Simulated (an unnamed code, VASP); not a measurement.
Li5Cl3: VASP beside the unnamed code

Contents of INCAR:

```
PREC     = Accurate       # precision mode
ENCUT    = 600            # plane-wave cutoff, eV
EDIFF    = 1E-6           # SCF threshold, eV
ISMEAR   = 0              # smearing method
SIGMA    = 0.1            # smearing width, eV
LREAL    = False          # projectors in reciprocal space
LASPH    = True           # aspherical terms in the spheres
NELM     = 60             # most SCF steps
ALGO     = Normal         # electronic algorithm
ISIF     = 3              # what is computed and relaxed
LWAVE    = False          # write WAVECAR
LCHARG   = False          # write CHGCAR
GGA      = PE             # functional
IBRION   = 2              # ionic algorithm
NSW      = 100            # ionic steps
EDIFFG   = -0.01          # ionic threshold
```

KPOINTS

```
Automatic mesh
0
Gamma
  8 8 8
```

Contents of POSCAR:

```
Li5Cl3
1.0
   -3.3734515041      3.3734515041      3.3734515041
    3.3734515041     -3.3734515041      3.3734515041
    3.3734515041      3.3734515041     -3.3734515041
Li Cl
5 3
Direct
    0.5000000000      0.5000000000      0.5000000000
    0.0000000000      0.0000000000      0.5000000000
    0.0000000000      0.5000000000      0.0000000000
    0.5000000000      0.0000000000      0.0000000000
    0.0000000000      0.0000000000      0.0000000000
    0.0000000000      0.5000000000      0.5000000000
    0.5000000000      0.0000000000      0.5000000000
    0.5000000000      0.5000000000      0.0000000000
```

Input for the unnamed code:

```yaml
crystal:
  lattice:
    - [-3.3734515088, 3.3734515088, 3.3734515088]
    - [3.3734515088, -3.3734515088, 3.3734515088]
    - [3.3734515088, 3.3734515088, -3.3734515088]
  atoms:
    - { symbol: Li, position: [0.5, 0.5, 0.5] }
    - { symbol: Li, position: [0.0, 0.0, 0.5] }
    - { symbol: Li, position: [0.0, 0.5, 0.0] }
    - { symbol: Li, position: [0.5, 0.0, 0.0] }
    - { symbol: Li, position: [0.0, 0.0, 0.0] }
    - { symbol: Cl, position: [0.0, 0.5, 0.5] }
    - { symbol: Cl, position: [0.5, 0.0, 0.5] }
    - { symbol: Cl, position: [0.5, 0.5, 0.0] }
basis:
  ecutwfc: 420
kpoints:
  mp_grid: { grid: [8, 8, 8] }
hamiltonian:
  xc: pbe
scf:
  occupations: { method: gaussian, width: 0.1 }
output:
  forces: true
  stress: true
  eigenvalues: true
  write_density: true
  write_potential: true
  elf: true
  volumetric_format: npy
relax:
  adjacent_minimum: "off"
  f_tol: 0.01
  max_steps: 80
  cell: { stress_tol: 0.05 }
```

Alike in both runs: task relaxation of cell and atoms; functional PBE; k mesh 8 × 8 × 8; occupations gaussian, width 0.1 eV; no spin polarisation.

```csv
,VASP,unnamed code
version,VASP 6.6.1,unnamed code
potentials or method,"VASP PAW PBE potentials, release 64 (Li_sv, Cl)","scalar-relativistic, plane waves, PAW"
plane-wave cutoff (eV),600,420
valence electrons in the cell,36,36
```

|  | VASP | unnamed code | unnamed code less VASP |
| --- | --- | --- | --- |
| gap on the k mesh at the Fermi level, each at its own relaxed structure (eV) | none | none | - |
| relaxed volume (Å³/atom) | 18.95 | 19.04 | +0.089 |
| relaxed length of the cell vector where the two differ most in proportion (Å) | 5.818 | 5.827 | +0.0091 |

A gap of «none» marks a metal or a gap that the smearing closes.

Noted on VASP's run: the cutoff is under 1.25 times that of the potentials, so the pressure is a little rough.

How long it took:

- unnamed code: 40 s of wall time on 1 thread of an Arm Neoverse N1, started by `dft run input.yaml --threads 1 --pin off --max-ram 2560MiB --backend cpu --events-out ev --progress --plain --runs-dir out`.

Each time is that of a single run on a shared host, so it is rough. The unnamed code's time covers its whole relaxation, of 3 steps. The unnamed code was a development build.
